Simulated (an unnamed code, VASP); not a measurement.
**K in VASP and in the unnamed code**

File INCAR:

```
PREC = Accurate
ENCUT = 500
EDIFF = 1E-6
ISMEAR = 0
SIGMA = 0.1
LREAL = F
LASPH = T
NELM = 120
ALGO = Normal
ISIF = 2
LWAVE = F
LCHARG = T
GGA = PS
LELF = T
LVHAR = T
NBANDS = 30
GGA_COMPAT = F
```

The input KPOINTS:

```
Automatic mesh
0
Gamma
  6 6 4
```

The input POSCAR:

```
K
1.0
    3.7010000000     -5.5240000000      0.0000000000
    3.7010000000      5.5240000000      0.0000000000
    0.0000000000      0.0000000000      8.3670000000
K
5
Direct
    0.5000000000      0.0000000000      0.2500000000
    0.0000000000      0.5000000000      0.7500000000
    0.0000000000      0.5000000000      0.2500000000
    0.5000000000      0.0000000000      0.7500000000
    0.0000000000      0.0000000000      0.0000000000
```

Input for the unnamed code:

```yaml
crystal:
  lattice:
    - [3.701, -5.524, 0.0]
    - [3.701, 5.524, 0.0]
    - [0.0, 0.0, 8.367]
  atoms:
    - { symbol: K, position: [0.5, 0.0, 0.25] }
    - { symbol: K, position: [0.0, 0.5, 0.75] }
    - { symbol: K, position: [0.0, 0.5, 0.25] }
    - { symbol: K, position: [0.5, 0.0, 0.75] }
    - { symbol: K, position: [0.0, 0.0, 0.0] }
basis:
  ecutwfc: 420
kpoints:
  mp_grid: { grid: [6, 6, 4] }
hamiltonian:
  xc: pbesol
scf:
  occupations: { method: gaussian, width: 0.1 }
output:
  forces: true
  stress: true
  eigenvalues: true
  populations: true
  write_density: true
  write_potential: true
  elf: true
  volumetric_format: npy
```

Alike in both runs: task single point; functional PBEsol; k mesh 6 × 6 × 4; occupations gaussian, width 0.1 eV; no spin polarisation.

|  | VASP | unnamed code |
| --- | --- | --- |
| version | VASP 6.6.1 | unnamed code |
| potentials or method | VASP PAW PBE potentials, release 64 (K_sv) | scalar-relativistic, plane waves, PAW |
| plane-wave cutoff (eV) | 500 | 420 |
| valence electrons in the cell | 45 | 45 |

```tsv
	VASP	unnamed code	unnamed code less VASP
gap on the k mesh at the Fermi level (eV)	none	none	-
pressure (GPa)	1.2	1.2	+0.01
traceless stress, the component that is largest in VASP (GPa)	0.89	0.89	-0.001
rms of the force components (eV/Å)	0.113	0.113	-0.0002
```

VASP's potentials were made for PBE, not for PBEsol. Atom by atom the forces differ by 0.000 eV/Å (rms over components). A gap of «none» marks a metal or a gap that the smearing closes.

Cost of the runs:

- unnamed code: 28 s of wall time on 1 thread of an Arm Neoverse V1, started by `dft run input.yaml --threads 1 --pin off --max-ram 2560MiB --backend cpu --events-out ev --progress --plain --runs-dir out`.

Each run was timed once on a host shared with other jobs, which can slow it. A time includes anything else that the run computed. The unnamed code was a development build.
